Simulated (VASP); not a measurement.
# AgO (I-4m2) in VASP: single point with r2SCAN

Aim: the single point of AgO with r2SCAN.

Everything below comes from runs of VASP 6.6.1. Logs are shortened: lines on timing, memory, paths and dates and some standing lists are left out, and cuts for length are marked.

## Step 1: The cell of the first run

It takes space group I-4m2 (No. 119, tetragonal). Conventional cell: a = 3.405 Å, b = 3.405 Å, c = 4.575 Å, α = 90.00°, β = 90.00°, γ = 90.00°. Ag (site symmetry -4m2) has 4 O at 2.05 Å within 2.7 Å. Within 2.7 Å of O (site symmetry -4m2) lie 4 Ag at 2.05 Å.

## Step 2: Single point, r2SCAN (strain +0.000 along x and y, -0.050 along z)

POSCAR reads:

```
AgO
1.0
    0.0000000000      2.4080000000      2.2876000000
    2.4080000000      0.0000000000      2.2876000000
    2.4080000000      2.4080000000      0.0000000000
Ag O
1 1
Direct
    0.0000000000      0.0000000000      0.0000000000
    0.7500000000      0.7500000000      0.7500000000
```

INCAR.step1 reads:

```
ALGO = Normal
EDIFF = 1E-5
ENCUT = 660
GGA = PE
GGA_COMPAT = F
ISMEAR = 0
LASPH = T
LCHARG = F
LREAL = F
LWAVE = T
NBANDS = 16
NELM = 120
PREC = Accurate
SIGMA = 0.15
```

INCAR.step2 reads:

```
ALGO = Normal
EDIFF = 1E-6
ENCUT = 660
GGA_COMPAT = F
ISIF = 2
ISMEAR = 0
ISTART = 1
LASPH = T
LCHARG = F
LMIXTAU = T
LREAL = F
LWAVE = F
METAGGA = R2SCAN
NBANDS = 16
NELM = 120
PREC = Accurate
SIGMA = 0.15
```

KPOINTS reads:

```
k-points
0
Gamma
  18 18 18
```

Potentials or basis: VASP PAW PBE potentials, release 64 (Ag, O).

Started as:

```sh
$ cat potpaw_PBE.64/Ag/POTCAR potpaw_PBE.64/O/POTCAR > POTCAR
$ cp INCAR.step1 INCAR
$ mpirun -np 1 vasp_std > vasp.out
$ cp INCAR.step2 INCAR
$ mpirun -np 1 vasp_std > vasp.out
```

OUTCAR:

```text
EDIFF = 1E-6
   ENCUT = 660
   ISIF = 2
   ISMEAR = 0
   ISTART = 1
   LASPH = T
   LREAL = F
   METAGGA = R2SCAN
   NELM = 120
   PREC = Accurate

 ion  position               nearest neighbor table
   1  0.000  0.000  0.000-   2 2.05   2 2.05   2 2.05   2 2.05
   2  0.750  0.750  0.750-   1 2.05   1 2.05   1 2.05   1 2.05

  LATTYP: Found a body centered tetragonal cell.
 ALAT       =     3.4054262582
 C/A-ratio  =     1.3435028843

  Lattice vectors:

 A1 = (   0.0000000000,  -2.4080000000,  -2.2876000000)
 A2 = (   0.0000000000,   2.4080000000,  -2.2876000000)
 A3 = (   2.4080000000,   0.0000000000,   2.2876000000)

Analysis of symmetry for initial positions (statically):
=====================================================================
 Subroutine PRICEL returns:
 Original cell was already a primitive cell.

 Routine SETGRP: Setting up the symmetry group for a
 body centered tetragonal supercell.

 Subroutine GETGRP returns: Found  8 space group operations
 (whereof  8 operations were pure point group operations)
 out of a pool of 16 trial point group operations.

The static configuration has the point symmetry D_2d.

Analysis of symmetry for dynamics (positions and initial velocities):
=====================================================================
 Subroutine PRICEL returns:
 Original cell was already a primitive cell.

 Routine SETGRP: Setting up the symmetry group for a
 body centered tetragonal supercell.

 Subroutine GETGRP returns: Found  8 space group operations
 (whereof  8 operations were pure point group operations)
 out of a pool of 16 trial point group operations.

The dynamic configuration has the point symmetry D_2d.

 Subroutine INISYM returns: Found  8 space group operations
 (whereof  8 operations are pure point group operations),
 and found     1 'primitive' translations

----------------------------------------------------------------------------------------

                                     Primitive cell

  volume of cell :      26.5291

  direct lattice vectors                    reciprocal lattice vectors
     0.000000000  2.408000000  2.287600000    -0.207641196  0.207641196  0.218569680
     2.408000000  0.000000000  2.287600000     0.207641196 -0.207641196  0.218569680
     2.408000000  2.408000000  0.000000000     0.207641196  0.207641196 -0.218569680

  length of vectors
     3.321381905  3.321381905  3.405426258     0.366063434  0.366063434  0.366063434

  position of ions in fractional coordinates (direct lattice)
     0.000000000  0.000000000  0.000000000
     0.750000000  0.750000000  0.750000000

  ion indices of the primitive-cell ions
   primitive index   ion index
                 1           1
                 2           2

----------------------------------------------------------------------------------------

 KPOINTS: k-points

Automatic generation of k-mesh.
 Grid dimensions read from file:
 generate k-points for:   18   18   18

 Generating k-lattice:

  Cartesian coordinates                     Fractional coordinates (reciprocal lattice)
    -0.011535622  0.011535622  0.012142760     0.055555556  0.000000000  0.000000000
     0.011535622 -0.011535622  0.012142760     0.000000000  0.055555556  0.000000000
     0.011535622  0.011535622 -0.012142760     0.000000000  0.000000000  0.055555556

  Length of vectors
     0.020336857  0.020336857  0.020336857

  Shift w.r.t. Gamma in fractional coordinates (k-lattice)
     0.000000000  0.000000000  0.000000000

 Subroutine IBZKPT returns following result:
 ===========================================

 Found    480 irreducible k-points:

 Following reciprocal coordinates:
            Coordinates               Weight
  0.000000  0.000000  0.000000      1.000000
  0.055556 -0.000000  0.000000      8.000000
  0.111111 -0.000000  0.000000      8.000000
  0.166667 -0.000000  0.000000      8.000000
  0.222222 -0.000000  0.000000      8.000000
  0.277778 -0.000000  0.000000      8.000000
[... 16 lines left out ...]
 -0.277778  0.055556  0.000000      8.000000
 -0.222222  0.055556  0.000000      8.000000
 [... further k-points ...]
   k-points           NKPTS =    480   k-points in BZ     NKDIM =    480   number of bands    NBANDS=     16
   number of dos      NEDOS =    301   number of ions     NIONS =      2
   total plane-waves  NPLWV =  23520
   dimension x,y,z NGX =    28 NGY =   28 NGZ =   30
   dimension x,y,z NGXF=    56 NGYF=   56 NGZF=   60
   ions per type =               1   1
   NGX,Y,Z   is equivalent  to a cutoff of  14.01, 14.01, 14.65 a.u.
   NGXF,Y,Z  is equivalent  to a cutoff of  28.03, 28.03, 29.29 a.u.
 SYSTEM =  unknown system
   PREC   = accura    normal or accurate (medium, high low for compatibility)
   ISTART =      1    job   : 0-new  1-cont  2-samecut
   ICHARG =      0    charge: 1-file 2-atom 10-const
   ISPIN  =      1    spin polarized calculation?
   LNONCOLLINEAR =      F non collinear calculations
   LSORBIT =      F    spin-orbit coupling
   LASPH  =      T    aspherical Exc in radial PAW
   ENCUT  =  660.0 eV  48.51 Ry    6.96 a.u.   6.96  6.96  7.13*2*pi/ulx,y,z
   NELM   =    120;   NELMIN=  2; NELMDL=  0     # of ELM steps
   EDIFF  = 0.1E-05   stopping-criterion for ELM
   LREAL  =      F    real-space projection
   EDIFFG = 0.1E-04   stopping-criterion for IOM
   NSW    =      0    number of steps for IOM
   IBRION =     -1    ionic relax: 0-MD 1-quasi-New 2-CG
   NFREE  =      0    steps in history (QN), initial steepest desc. (CG)
   ISIF   =      2    stress and relaxation
   ISYM   =      2    0-nonsym 1-usesym 2-fastsym
   POTIM  = 0.5000    time-step for ionic-motion
   TEBEG  =    0.0;   TEEND  =   0.0 temperature during run
   PSTRESS=    0.0 pullay stress
   NELECT =      17.0000    total number of electrons
   NUPDOWN=      -1.0000    fix difference up-down
   EMIN   =  10.00;   EMAX   =-10.00  energy-range for DOS
   EFERMI =   0.00;   METHOD = LEGACY
   ISMEAR =     0;   SIGMA  =   0.15  broadening in eV -4-tet -1-fermi 0-gaus
   EFERMI_NEDOS =   21; number of points for ismear=-14 and -15
   IALGO  =     38    algorithm
   IMIX   =      4    mixing-type and parameters
     AMIX     =   0.40;   BMIX     =  1.00
     AMIX_MAG =   1.60;   BMIX_MAG =  1.00
  volume/ion in A,a.u.               =      13.26        89.51
  Fermi-wavevector in a.u.,A,eV,Ry     =   1.411400  2.667159 27.103486  1.992050
  Thomas-Fermi vector in A             =   2.533255
   LORBIT       =      0    0 simple, 1 ext, 2 COOP (PROOUT), +10 PAW based schemes
   METAGGA = R2SCAN    functional components
   LHFCALC =     F    Hartree Fock is set to
   AEXX    =    0.0000 exact exchange contribution
   IVDW    =     0    specifies the selected vdW correction
   LEPSILON=     F    determine dielectric tensor
   LRPA    =     F    only Hartree local field effects (RPA)
 non-spin polarized calculation
 Gauss-broadening in eV      SIGMA  =   0.15
  energy-cutoff  :      660.00
  volume of cell :       26.53
 maximum number of plane-waves:      1042
   NGX = 13   NGY = 13   NGZ = 15

 number of electron      16.9999999 magnetization

 Free energy of the ion-electron system (eV)
  ---------------------------------------------------
  ext. energy  EPLUGINS =         0.00000000
  ---------------------------------------------------
  free energy    TOTEN  =       -26.69515177 eV

  energy without entropy =      -26.67351570  energy(sigma->0) =      -26.68433373

 E-fermi :   5.4339     XC(G=0): -12.0201

 val. band max:        5.4291913633   @ k =   0.2778   0.2222   0.0556
 cond. band min:       5.4394127384   @ k =   0.4444   0.0556   0.0000
 fundamental gap:      0.0102213752
 Fermi energy:         5.4339038240

 k-point     1 :       0.0000    0.0000    0.0000
  band No.  band energies     occupation
      1     -14.5053      2.00000
      2      -1.2731      2.00000
      3      -1.2730      2.00000
      4      -1.1865      2.00000
      5       1.7578      2.00000
      6       1.9321      2.00000
[... 8 lines left out ...]
     15      25.9825      0.00000
     16      25.9826      0.00000

 k-point     2 :       0.0556   -0.0000    0.0000
  band No.  band energies     occupation
      1     -14.4935      2.00000
      2      -1.2748      2.00000
      3      -1.2574      2.00000
      4      -1.1755      2.00000
      5       1.7547      2.00000
      6       1.9250      2.00000
[... 8 lines left out ...]
     15      25.8426      0.00000
     16      26.3140      0.00000

 k-point     3 :       0.1111   -0.0000    0.0000
  band No.  band energies     occupation
      1     -14.4598      2.00000
      2      -1.2830      2.00000
      3      -1.2132      2.00000
      4      -1.1323      2.00000
      5       1.7490      2.00000
      6       1.9072      2.00000
[... 8 lines left out ...]
     15      25.5547      0.00000
     16      26.3137      0.00000

 k-point     4 :       0.1667   -0.0000    0.0000
  band No.  band energies     occupation
      1     -14.4085      2.00000
      2      -1.2802      2.00000
      3      -1.1484      2.00000
      4      -1.0574      2.00000
      5       1.7508      2.00000
      6       1.8880      2.00000
[... 8 lines left out ...]
     15      25.3353      0.00000
     16      26.0558      0.00000
[... 324 lines left out ...]
 k-point    22 :      -0.3333    0.0556    0.0000
  band No.  band energies     occupation
      1     -14.1981      2.00000
      2      -0.9225      2.00000
      3      -0.8884      2.00000
      4      -0.7115      2.00000
      5       1.8639      2.00000
      6       1.9897      2.00000
[... 8 lines left out ...]
     15      25.7136      0.00000
     16      27.2268      0.00000

 k-point    23 :      -0.2778    0.0556    0.0000
  band No.  band energies     occupation
      1     -14.2547      2.00000
      2      -1.0669      2.00000
      3      -0.9794      2.00000
      4      -0.8000      2.00000
      5       1.7750      2.00000
      6       1.9511      2.00000
[... 8 lines left out ...]
     15      25.0248      0.00000
     16      26.9539      0.00000

 k-point    24 :      -0.2222    0.0556    0.0000
  band No.  band energies     occupation
      1     -14.3184      2.00000
      2      -1.2002      2.00000
      3      -1.0499      2.00000
      4      -0.8878      2.00000
      5       1.7203      2.00000
      6       1.9253      2.00000
[... 8 lines left out ...]
     15      24.5535      0.00000
     16      26.8941      0.00000

 [... further k-points ...]
[... 5 lines left out ...]
  --------------------------------------------------------------------------------------
  -------------------------------------------------------------------------------------
  Total        4.0636966      4.0636966      3.5952843      0.0000000     -0.0000000     -0.0000000
  in kB      245.4193553    245.4193553    217.1304696      0.0000000     -0.0000000     -0.0000000
  external PRESSURE =     235.9897267 kB  Pullay stress =       0.0000000 kB

 VOLUME and BASIS-vectors are now :
 -----------------------------------------------------------------------------
  energy-cutoff  :      660.00
  volume of cell :       26.53
      direct lattice vectors                 reciprocal lattice vectors
     0.000000000  2.408000000  2.287600000    -0.207641196  0.207641196  0.218569680
     2.408000000  0.000000000  2.287600000     0.207641196 -0.207641196  0.218569680
     2.408000000  2.408000000  0.000000000     0.207641196  0.207641196 -0.218569680

 POSITION                                       TOTAL-FORCE (eV/Angst)
 -----------------------------------------------------------------------------------
      0.00000      0.00000      0.00000        -0.000000     -0.000000      0.000000
      3.61200      3.61200      3.43140         0.000000      0.000000     -0.000000
 -----------------------------------------------------------------------------------
    total drift:                                0.000229      0.000229      0.001087

  FREE ENERGIE OF THE ION-ELECTRON SYSTEM (eV)
  ---------------------------------------------------
  free  energy   TOTEN  =       -26.6951517653 eV

  energy  without entropy=      -26.6735156960  energy(sigma->0) =      -26.68433373
```

Wall time 12 min (1 thread of Intel Xeon 8259CL, shared host); peak memory 0.41 GiB.

Results:

* Free energy: -26.6952 eV
* Pressure: 23.6 GPa
* Band gap on the k mesh: zero (an odd number of electrons rules out a gap without spin polarisation)

Caveat: the cell differs from its parent crystal (strain +0.000 along x and y, -0.050 along z); the cell stands under pressure; the PAW data sets were made with another functional, which shifts forces and pressure a little; an odd number of electrons without spin polarisation forces a metal; a magnetic or distorted state may lie lower.
